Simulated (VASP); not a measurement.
Here is a VASP 6.6.1 calculation.

Contents of INCAR:

```
SYSTEM = TiCo
  PREC = Accurate
  ENCUT = 400
  EDIFF = 1E-6
  ISMEAR = -1
  SIGMA = 0.1723
  LREAL = Auto
  LASPH = .True.
  NELM = 120
  ALGO = Normal
  ISIF = 2
  LWAVE = .False.
  LCHARG = .False.
  GGA = PE
  NBANDS = 98
  ISYM = -1
  GGA_COMPAT = .False.
```

File KPOINTS:

```
explicit points
1
Reciprocal
  0.25000000   0.25000000   0.25000000 1
```

File POSCAR:

```
TiCo
1.0
    6.2119360000     -0.0237870000      0.0571590000
   -0.0237870000      6.3309150000     -0.1234120000
    0.0571590000     -0.1234120000      6.2827850000
Ti Co
8 8
Direct
    0.0071513255      0.4123586208      0.8708899381
    0.2537142685      0.6113800657      0.2240959356
    0.0695115607      0.9220251460      0.1864596283
    0.2164844666      0.2477916975      0.4714667832
    0.5446870865      0.5525163844      0.7947022511
    0.5869874347      0.8862001129      0.1819427393
    0.8338058798      0.8522569468      0.6994501999
    0.6424123649      0.2117869185      0.6432106779
    0.4515664525      0.8597475985      0.5951978436
    0.8203430574      0.6258265924      0.0635064741
    0.9699504662      0.5455377694      0.5322256783
    0.3712968580      0.3030353651      0.0875449730
    0.2254521812      0.0821412758      0.7854471541
    0.9122878824      0.1970967851      0.2804703082
    0.1852990232      0.7040965396      0.7926428256
    0.5881592170      0.5321095053      0.3970481412
```

Potentials or basis: VASP PAW PBE potentials, release 64 (Ti_sv, Co).

Command:

```bash
$ cat potpaw_PBE.64/Ti_sv/POTCAR potpaw_PBE.64/Co/POTCAR > POTCAR
$ mpirun -np 1 vasp_std > vasp.out
```

Task: Predict the pressure.

Result: -4.1 GPa.

Task: Estimate the largest force.

Result: 2.596 eV/Å.

Stress tensor (GPa, compression positive):
```
 -3.88  -4.66   0.24
 -4.66   1.79   3.34
  0.24   3.34 -10.35
```

Caveat: the atoms stand as in a frame of molecular dynamics; the run has no spin polarisation. Spin polarisation is off, so any magnetic state and its effect on volume and gap are missing.

Cost: the PBE single point behind this (16 atoms in its input) needed 2.3 min of wall time on one MPI rank of AMD EPYC 7R43 (Zen 3). The host was shared with other jobs.
